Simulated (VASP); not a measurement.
# CmAs (P1) in VASP: a series of runs

CmAs is run at these levels: PBE; tasks: single point.

Everything below comes from runs of VASP 6.6.1. Logs are shortened: lines on timing, memory, paths and dates and some standing lists are left out, and cuts for length are marked.

**1. The cell of the first run**

The typed cell holds 4 atoms: a = 4.126 Å, b = 4.140 Å, c = 6.003 Å, α = 90.54°, β = 90.18°, γ = 89.34°.

**2. Single point, PBE, collinear spin**

Contents of INCAR:

```
ALGO     = Normal         # electronic algorithm
EDIFF    = 1E-6           # SCF threshold, eV
ENCUT    = 510            # plane-wave cutoff, eV
GGA      = PE             # functional
GGA_COMPAT= F            
ISIF     = 2              # what is computed and relaxed
ISMEAR   = -1             # smearing method
ISPIN    = 2              # spin polarisation
LASPH    = T              # aspherical terms in the spheres
LCHARG   = F              # write CHGCAR
LMAXMIX  = 6              # l up to which the mixer works
LORBIT   = 11             # projections on sites
LREAL    = F              # projectors in reciprocal space
LWAVE    = F              # write WAVECAR
MAGMOM   = 6.98 7.02 -0.04 -0.05 # initial moments
NBANDS   = 45             # bands
NELM     = 200            # most SCF steps
PREC     = Accurate       # precision mode
SIGMA    = 0.1            # smearing width, eV
```

Contents of KPOINTS:

```
Automatic mesh
0
Gamma
  4 4 3
  0.5 0 0.5
```

Contents of POSCAR:

```
CmAs
1.0
   -2.9007650000     -0.0064360000      2.9343060000
    2.9108890000     -0.0196280000      2.9444300000
   -0.0131920000      6.0028100000     -0.0260640000
Cm As
2 2
Direct
    0.0272120000      0.0155140000      0.5083980000
    0.5223050000      0.5618420000      0.0268670000
    0.0104480000      0.9112090000      0.0003890000
    0.5480640000      0.3724870000      0.4829440000
```

Potentials or basis: VASP PAW PBE potentials, release 64 (Cm, As_d).

On the command line:

```bash
cat potpaw_PBE.64/Cm/POTCAR potpaw_PBE.64/As_d/POTCAR > POTCAR
mpirun -np 1 vasp_std > vasp.out
```

OUTCAR:

```text
EDIFF = 1E-6
   ENCUT = 510
   GGA = PE
   ISIF = 2
   ISMEAR = -1
   ISPIN = 2
   LASPH = T
   LORBIT = 11
   LREAL = F
   NELM = 200
   PREC = Accurate

 ion  position               nearest neighbor table
   1  0.027  0.016  0.508-   4 2.46   4 2.63   3 2.99   3 3.08
   2  0.522  0.562  0.027-   3 2.50   3 2.55   4 2.86
   3  0.010  0.911  0.000-   2 2.50   2 2.55   1 2.99   1 3.08
   4  0.548  0.372  0.483-   1 2.46   1 2.63   2 2.86

  LATTYP: Found a triclinic cell.
 ALAT       =    10.1821424351
 B/A-ratio  =     0.9044667695
 C/A-ratio  =     1.4849652183
 COS(alpha) =     0.0003429845
 COS(beta)  =     0.6873554545
 COS(gamma) =     0.7229472807

  Lattice vectors:

 A1 = (  -5.8085860000,  -5.9635540000,  -5.8627960000)
 A2 = (  -8.7225430000,   0.0328200000,  -2.9545540000)
 A3 = (   2.9170250000, -11.9731200000,  -8.7609140000)

Analysis of symmetry for initial positions (statically):
=====================================================================
 Subroutine PRICEL returns:
 Original cell was already a primitive cell.

 Routine SETGRP: Setting up the symmetry group for a
 triclinic supercell.

 Subroutine GETGRP returns: Found  1 space group operations
 (whereof  1 operations were pure point group operations)
 out of a pool of  2 trial point group operations.

The static configuration has the point symmetry C_1 .

Analysis of symmetry for dynamics (positions and initial velocities):
=====================================================================
 Subroutine PRICEL returns:
 Original cell was already a primitive cell.

 Routine SETGRP: Setting up the symmetry group for a
 triclinic supercell.

 Subroutine GETGRP returns: Found  1 space group operations
 (whereof  1 operations were pure point group operations)
 out of a pool of  2 trial point group operations.

The dynamic configuration has the point symmetry C_1 .

Analysis of structural, dynamic, and magnetic symmetry:
=====================================================================
 Subroutine PRICEL returns:
 Original cell was already a primitive cell.

 Routine SETGRP: Setting up the symmetry group for a
 triclinic supercell.

 Subroutine GETGRP returns: Found  1 space group operations
 (whereof  1 operations were pure point group operations)
 out of a pool of  2 trial point group operations.

The overall configuration has the point symmetry C_1 .

 Subroutine INISYM returns: Found  1 space group operations
 (whereof  1 operations are pure point group operations),
 and found     1 'primitive' translations

----------------------------------------------------------------------------------------

                                     Primitive cell

  volume of cell :     102.5408

  direct lattice vectors                    reciprocal lattice vectors
    -2.900765000 -0.006436000  2.934306000    -0.172364080  0.000361090  0.170403030
     2.910889000 -0.019628000  2.944430000     0.171774767  0.001114824  0.169813717
    -0.013192000  6.002810000 -0.026064000     0.000376867  0.166592680  0.000737957

  length of vectors
     4.126091457  4.140450224  6.002881080     0.242377184  0.241546086  0.166594741

  position of ions in fractional coordinates (direct lattice)
     0.027212000  0.015514000  0.508398000
     0.522305000  0.561842000  0.026867000
     0.010448000  0.911209000  0.000389000
     0.548064000  0.372487000  0.482944000

  ion indices of the primitive-cell ions
   primitive index   ion index
                 1           1
                 2           2
                 3           3
                 4           4

----------------------------------------------------------------------------------------

 KPOINTS: Automatic mesh

Automatic generation of k-mesh.
 Grid dimensions read from file:
 generate k-points for:    4    4    3

 Generating k-lattice:

  Cartesian coordinates                     Fractional coordinates (reciprocal lattice)
    -0.043091020  0.000090273  0.042600757     0.250000000  0.000000000  0.000000000
     0.042943692  0.000278706  0.042453429     0.000000000  0.250000000  0.000000000
     0.000125622  0.055530893  0.000245986     0.000000000  0.000000000  0.333333333

  Length of vectors
     0.060594296  0.060386522  0.055531580

  Shift w.r.t. Gamma in fractional coordinates (k-lattice)
     0.500000000  0.000000000  0.500000000

 Subroutine IBZKPT returns following result:
 ===========================================

 Found     24 irreducible k-points:

 Following reciprocal coordinates:
            Coordinates               Weight
  0.125000  0.000000  0.166667      2.000000
  0.375000 -0.000000  0.166667      2.000000
 -0.375000  0.000000  0.166667      2.000000
 -0.125000  0.000000  0.166667      2.000000
  0.125000  0.250000  0.166667      2.000000
  0.375000  0.250000  0.166667      2.000000
[... 16 lines left out ...]
  0.125000  0.500000  0.500000      2.000000
  0.375000  0.500000  0.500000      2.000000
   k-points           NKPTS =     24   k-points in BZ     NKDIM =     24   number of bands    NBANDS=     45
   number of dos      NEDOS =    301   number of ions     NIONS =      4
   total plane-waves  NPLWV =  43200
   dimension x,y,z NGX =    30 NGY =   30 NGZ =   48
   dimension x,y,z NGXF=    60 NGYF=   60 NGZF=   96
   ions per type =               2   2
   NGX,Y,Z   is equivalent  to a cutoff of  12.09, 12.05, 13.29 a.u.
   NGXF,Y,Z  is equivalent  to a cutoff of  24.17, 24.09, 26.59 a.u.
 SYSTEM =  unknown system
   PREC   = accura    normal or accurate (medium, high low for compatibility)
   ISTART =      0    job   : 0-new  1-cont  2-samecut
   ICHARG =      2    charge: 1-file 2-atom 10-const
   ISPIN  =      2    spin polarized calculation?
   LNONCOLLINEAR =      F non collinear calculations
   LSORBIT =      F    spin-orbit coupling
   LASPH  =      T    aspherical Exc in radial PAW
   ENCUT  =  510.0 eV  37.48 Ry    6.12 a.u.   7.60  7.62 11.05*2*pi/ulx,y,z
   NELM   =    200;   NELMIN=  2; NELMDL= -5     # of ELM steps
   EDIFF  = 0.1E-05   stopping-criterion for ELM
   LREAL  =      F    real-space projection
   EDIFFG = 0.1E-04   stopping-criterion for IOM
   NSW    =      0    number of steps for IOM
   IBRION =     -1    ionic relax: 0-MD 1-quasi-New 2-CG
   NFREE  =      0    steps in history (QN), initial steepest desc. (CG)
   ISIF   =      2    stress and relaxation
   ISYM   =      2    0-nonsym 1-usesym 2-fastsym
   POTIM  = 0.5000    time-step for ionic-motion
   TEBEG  =    0.0;   TEEND  =   0.0 temperature during run
   PSTRESS=    0.0 pullay stress
   NELECT =      66.0000    total number of electrons
   NUPDOWN=      -1.0000    fix difference up-down
   EMIN   =  10.00;   EMAX   =-10.00  energy-range for DOS
   EFERMI =   0.00;   METHOD = LEGACY
   ISMEAR =    -1;   SIGMA  =   0.10  broadening in eV -4-tet -1-fermi 0-gaus
   EFERMI_NEDOS =   21; number of points for ismear=-14 and -15
   IALGO  =     38    algorithm
   IMIX   =      4    mixing-type and parameters
     AMIX     =   0.40;   BMIX     =  1.00
     AMIX_MAG =   1.60;   BMIX_MAG =  1.00
  volume/ion in A,a.u.               =      25.64       172.99
  Fermi-wavevector in a.u.,A,eV,Ry     =   1.413483  2.671096 27.183552  1.997935
  Thomas-Fermi vector in A             =   2.535124
   LORBIT       =     11    0 simple, 1 ext, 2 COOP (PROOUT), +10 PAW based schemes
   GGA     = PE    functional components
   LHFCALC =     F    Hartree Fock is set to
   AEXX    =    0.0000 exact exchange contribution
   IVDW    =     0    specifies the selected vdW correction
   LEPSILON=     F    determine dielectric tensor
   LRPA    =     F    only Hartree local field effects (RPA)
 spin polarized calculation
  energy-cutoff  :      510.00
  volume of cell :      102.54
 maximum number of plane-waves:      2698
 NGX is ok and might be reduce to    30
   NGX = 15   NGY = 15   NGZ = 23

 number of electron      65.9999997 magnetization       9.8124104

 number of electron      65.9999997 magnetization      13.9968002

 Free energy of the ion-electron system (eV)
  ---------------------------------------------------
  ext. energy  EPLUGINS =         0.00000000
  ---------------------------------------------------
  free energy    TOTEN  =       -47.78362000 eV

  energy without entropy =      -47.77901768  energy(sigma->0) =      -47.78131884

 E-fermi :   6.9207     XC(G=0): -10.7443

 val. band max:        6.5675099614   @ k =   0.3750   0.2500   0.1667
 cond. band min:       7.4025950767   @ k =  -0.3750   0.2500   0.1667
 fundamental gap:      0.8350851153
 Fermi energy:         6.9207367153

 spin component 1

 k-point     1 :       0.1250    0.0000    0.1667
  band No.  band energies     occupation
      1     -44.9857      1.00000
      2     -44.9562      1.00000
      3     -27.8632      1.00000
      4     -27.8460      1.00000
      5     -27.8443      1.00000
      6     -27.8266      1.00000
[... 1141 lines left out ...]
     44       9.4601      0.00000
     45      11.2997      0.00000
 Fermi energy:         6.9207367153

 spin component 2

 k-point     1 :       0.1250    0.0000    0.1667
  band No.  band energies     occupation
      1     -41.3079      1.00000
      2     -41.2768      1.00000
      3     -27.8739      1.00000
      4     -27.8608      1.00000
      5     -27.8585      1.00000
      6     -27.8372      1.00000
[... 1141 lines left out ...]
     44      10.6726      0.00000
     45      12.5903      0.00000

------------------------ aborting loop because EDIFF is reached ----------------------------------------

  FORCE on cell =-STRESS in cart. coord.  units (eV):
  Direction    XX          YY          ZZ          XY          YZ          ZX
  --------------------------------------------------------------------------------------
  -------------------------------------------------------------------------------------
  Total       13.8284217     -0.5708316     10.4978440     -1.2546039     -0.9403448     -4.6294804
  in kB      216.0661344     -8.9191221    164.0265705    -19.6029183    -14.6926860    -72.3346417
  external PRESSURE =     123.7245276 kB  Pullay stress =       0.0000000 kB

 VOLUME and BASIS-vectors are now :
 -----------------------------------------------------------------------------
  energy-cutoff  :      510.00
  volume of cell :      102.54
      direct lattice vectors                 reciprocal lattice vectors
    -2.900765000 -0.006436000  2.934306000    -0.172364080  0.000361090  0.170403030
     2.910889000 -0.019628000  2.944430000     0.171774767  0.001114824  0.169813717
    -0.013192000  6.002810000 -0.026064000     0.000376867  0.166592680  0.000737957

 POSITION                                       TOTAL-FORCE (eV/Angst)
 -----------------------------------------------------------------------------------
     -0.04048      3.05134      0.11228        -3.639029      0.335490     -1.473854
      0.12002      0.14689      3.18621        -2.576216     -0.444611     -3.195494
      2.62212     -0.01562      2.71364         2.330921     -0.255176      3.129765
     -0.51191      2.88818      2.69236         3.884325      0.364296      1.539583
 -----------------------------------------------------------------------------------
    total drift:                               -0.001475      0.000379     -0.000609

  FREE ENERGIE OF THE ION-ELECTRON SYSTEM (eV)
  ---------------------------------------------------
  free  energy   TOTEN  =       -47.7836200000 eV

  energy  without entropy=      -47.7790176811  energy(sigma->0) =      -47.78131884

 total charge

# of ion       s       p       d       f       tot
--------------------------------------------------
    1        2.181   6.283   0.877   7.031  16.371
    2        2.183   6.284   0.892   7.029  16.388
    3        1.473   2.346  10.041   0.000  13.860
    4        1.476   2.332  10.041   0.000  13.848
--------------------------------------------------
tot          7.313  17.244  21.850  14.060  60.467

 magnetization (x)

# of ion       s       p       d       f       tot
--------------------------------------------------
    1        0.026  -0.090   0.178   6.607   6.721
    2        0.027  -0.090   0.180   6.609   6.726
    3       -0.012  -0.078   0.022   0.000  -0.068
    4       -0.011  -0.083   0.022   0.000  -0.073
--------------------------------------------------
tot          0.030  -0.342   0.402  13.216  13.306
```

Run time: 15 min. Hardware: 1 thread of Intel Xeon Platinum 8259CL at 2.50GHz (Skylake/Cascade Lake), shared host; peak memory 0.35 GiB.

What came out:

```
Free energy                                           : -47.7836 eV
Pressure                                              : 12.4 GPa
Largest force                                         : 4.194 eV/Å
Band gap on the k mesh                                : 0.84 eV (least direct gap 0.85 eV)
Net moment                                            : 14.00 μB per cell
Site moments                                          : Cm +6.72, +6.73; As -0.07 μB
Valence electrons inside the program's atomic spheres : Cm 16.37, 16.39; As 13.86, 13.85
```

Forces in eV/Å, atoms in the order of the input:
```
Cm  -3.639  0.335 -1.474
Cm  -2.576 -0.445 -3.195
As   2.331 -0.255  3.130
As   3.884  0.364  1.540
```

Levels at points of the mesh, in eV from the valence-band top:
Spin up:
```
           k point  band 37  band 38  band 39  band 40  band 41  band 42  band 43  band 44
(0.12, 0.00, 0.17)    -1.25    -0.58    -0.33    -0.07     1.14     1.34     1.85     2.30
```
Spin down:
```
           k point  band 24  band 25  band 26  band 27  band 28  band 29
(0.12, 0.00, 0.17)    -1.24    -1.06    -0.93     1.06     1.16     1.36
```

Caveat: the magnetic or orbital state may not be the lowest; the stress differs along the axes, from -1 to 22 GPa; spin-orbit coupling is left out, which moves the levels of the heavy elements; a shifted mesh leaves out Γ, where band edges can lie; forces of over 1 eV/Å act on the atoms, so gaps and moduli don't describe the material at rest. A k mesh can miss the band edges.

**3. Single point, PBE, collinear spin**

Contents of INCAR:

```
SYSTEM = CmAs
ALGO = Normal
EDIFF = 1E-6
ENCUT = 510
GGA = PE
GGA_COMPAT = .FALSE.
ISIF = 2
ISMEAR = -1
ISPIN = 2
LASPH = .TRUE.
LCHARG = .FALSE.
LMAXMIX = 6
LORBIT = 11
LREAL = .FALSE.
LWAVE = .FALSE.
MAGMOM = 7 -7 0 0
NBANDS = 45
NELM = 200
PREC = Accurate
SIGMA = 0.1
```

KPOINTS is that of step 2.

POSCAR is that of step 2.

Potentials or basis: VASP PAW PBE potentials, release 64 (Cm, As_d).

On the command line:

```bash
cat potpaw_PBE.64/Cm/POTCAR potpaw_PBE.64/As_d/POTCAR > POTCAR
mpirun -np 1 vasp_std > vasp.out
```

Wall time 8.8 min (1 thread of Intel Xeon Platinum 8259CL at 2.50GHz (Skylake/Cascade Lake), shared host); peak memory 0.35 GiB.

It converged, with:

- Free energy: -47.7846 eV
- Pressure: 12.2 GPa
- Largest force: 4.198 eV/Å
- Band gap on the k mesh: 0.76 eV (least direct gap 1.05 eV)
- Net moment: 0.00 μB per cell
- Site moments: Cm +6.67, -6.68; As +0.04, -0.04 μB
- Valence electrons inside the program's atomic spheres: Cm 16.38, 16.39; As 13.86, 13.85

Forces in eV/Å, atoms in the order of the input:
```
Cm  -3.628  0.315 -1.473
Cm  -2.583 -0.459 -3.191
As   2.328 -0.243  3.117
As   3.883  0.387  1.547
```

Stress tensor (GPa, compression positive):
```
21.34 -1.94 -7.26
-1.94 -1.02 -1.45
-7.26 -1.45 16.15
```

Levels at points of the mesh, in eV from the valence-band top:
Spin up:
```
           k point  band 31  band 32  band 33  band 34  band 35  band 36
(0.12, 0.00, 0.17)    -0.85    -0.56     0.00     1.39     1.44     1.62
```
Spin down:
| k point | band 30 | band 31 | band 32 | band 33 | band 34 | band 35 | band 36 | band 37 |
| --- | --- | --- | --- | --- | --- | --- | --- | --- |
| (0.12, 0.00, 0.17) | -1.28 | -0.87 | -0.54 | -0.10 | 1.34 | 1.48 | 1.60 | 1.67 |

Caveat: the magnetic or orbital state may not be the lowest; the stress differs along the axes, from -1 to 21 GPa; spin-orbit coupling is left out, which moves the levels of the heavy elements; a shifted mesh leaves out Γ, where band edges can lie; forces of over 1 eV/Å act on the atoms, so gaps and moduli don't describe the material at rest. A k mesh can miss the band edges.
